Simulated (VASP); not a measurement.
Write the native input for VASP 6.6.1 that does the following.

| Property | Result |
| --- | --- |
| Task | single point |
| Functional | r2SCAN |
| Potentials or basis | VASP PAW PBE potentials, release 64 (Si, C) |
| Cutoff | 660 eV |
| k mesh | 10 × 10 × 10 |
| Occupations | gaussian, width 0.01 eV |
| Spin | no spin polarisation |
| Dipole correction | no |
| Further INCAR settings | ALGO = Normal; EDIFF = 1e-06; NBANDS = 11 |

The system is SiC.

```
Si C
1.0
     0.00000    2.17818    2.17818
     2.17818    0.00000    2.17818
     2.17818    2.17818    0.00000
Si C
1 1
Direct
  0.00000 0.00000 0.00000
  0.25000 0.25000 0.25000
```

One way to write it, as run:

POSCAR

```
SiC
1.0
    0.0000000000      2.1781773191      2.1781773191
    2.1781773191      0.0000000000      2.1781773191
    2.1781773191      2.1781773191      0.0000000000
Si C
1 1
Direct
    0.0000000000      0.0000000000      0.0000000000
    0.2500000000      0.2500000000      0.2500000000
```

INCAR.step1

```
ALGO = Normal ; EDIFF = 1E-5
ENCUT = 660 ; GGA = PE
GGA_COMPAT = F ; ISMEAR = 0
LASPH = T ; LCHARG = F
LREAL = F ; LWAVE = T
NBANDS = 11 ; NELM = 120
PREC = Accurate ; SIGMA = 0.01
```

INCAR.step2

```
ALGO = Normal ; EDIFF = 1E-6
ENCUT = 660 ; GGA_COMPAT = F
ISIF = 2 ; ISMEAR = 0
ISTART = 1 ; LASPH = T
LCHARG = F ; LMIXTAU = T
LREAL = F ; LWAVE = F
METAGGA = R2SCAN ; NBANDS = 11
NELM = 120 ; PREC = Accurate
SIGMA = 0.01
```

KPOINTS

```
k-points
0
Gamma
  10 10 10
```

Potentials or basis: VASP PAW PBE potentials, release 64 (Si, C).

Launch:

```sh
$ cat potpaw_PBE.64/Si/POTCAR potpaw_PBE.64/C/POTCAR > POTCAR
$ cp INCAR.step1 INCAR
$ mpirun -np 1 vasp_std > vasp.out
$ cp INCAR.step2 INCAR
$ mpirun -np 1 vasp_std > vasp.out
```

It gave:

```json
{
 "Pressure": "-0.4 GPa",
 "Band gap on the k mesh": "1.73 eV (least direct gap 5.06 eV)"
}
```

Caveat: the PAW data sets were made with another functional, which shifts forces and pressure a little.

Wall time 53 s on 1 thread of Intel Xeon 8481C, with other jobs on the host, peak memory 0.16 GiB.
